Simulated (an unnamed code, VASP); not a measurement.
BaTiO3: VASP beside the unnamed code

```
CELL_PARAMETERS angstrom
3.82742 0.00000 0.00000
0.00000 3.82742 0.00000
0.00000 0.00000 3.82742
ATOMIC_POSITIONS crystal
Ba 0.50000 0.50000 0.50000
Ti 0.00000 0.00000 0.00000
O 0.50000 0.00000 0.00000
O 0.00000 0.50000 0.00000
O 0.00000 0.00000 0.50000
```

Alike in both runs: task single point; functional r2SCAN; k mesh 8 × 8 × 8; occupations gaussian, width 0.02 eV; no spin polarisation.

|  | VASP | unnamed code |
| --- | --- | --- |
| version | VASP 6.6.1 | unnamed code |
| potentials or method | VASP PAW PBE potentials, release 64 (Ba_sv, Ti_sv, O) | scalar-relativistic, plane waves, PAW |
| plane-wave cutoff (eV) | 520 | 500 |
| valence electrons in the cell | 40 | 40 |

The unnamed code gave:

| Quantity | Value |
| --- | --- |
| gap on the k mesh at the Fermi level (eV) | 2.42 |
| least direct gap on the mesh (eV) | 2.42 |

Problem. What did VASP give for the same quantities?

Solution. gap on the k mesh at the Fermi level (eV): 2.43; least direct gap on the mesh (eV): 2.43.

VASP's potentials were made for PBE, not for r2SCAN. With one functional, cell and mesh, what is left measures potentials, basis and numerics.

Spin-orbit coupling is off throughout.

Time and hardware:

|  | VASP | unnamed code |
| --- | --- | --- |
| wall time | not given | 3.7 s |
| run on | 1 core | 1 thread |
| processor | Intel Xeon Platinum 8488C (Sapphire Rapids) | Intel Xeon 6975P-C (Granite Rapids) |
| launch command | `mpirun -np 1 vasp_std > vasp.out` | `dft run input.yaml --threads 1 --pin off --max-ram 2560MiB --backend cpu --events-out ev --progress --plain --runs-dir out` |

Each time is that of a single run on a host shared with other jobs, which can slow it. A time includes anything else that the run computed. The unnamed code was a development build. These times show the scale of the cost.
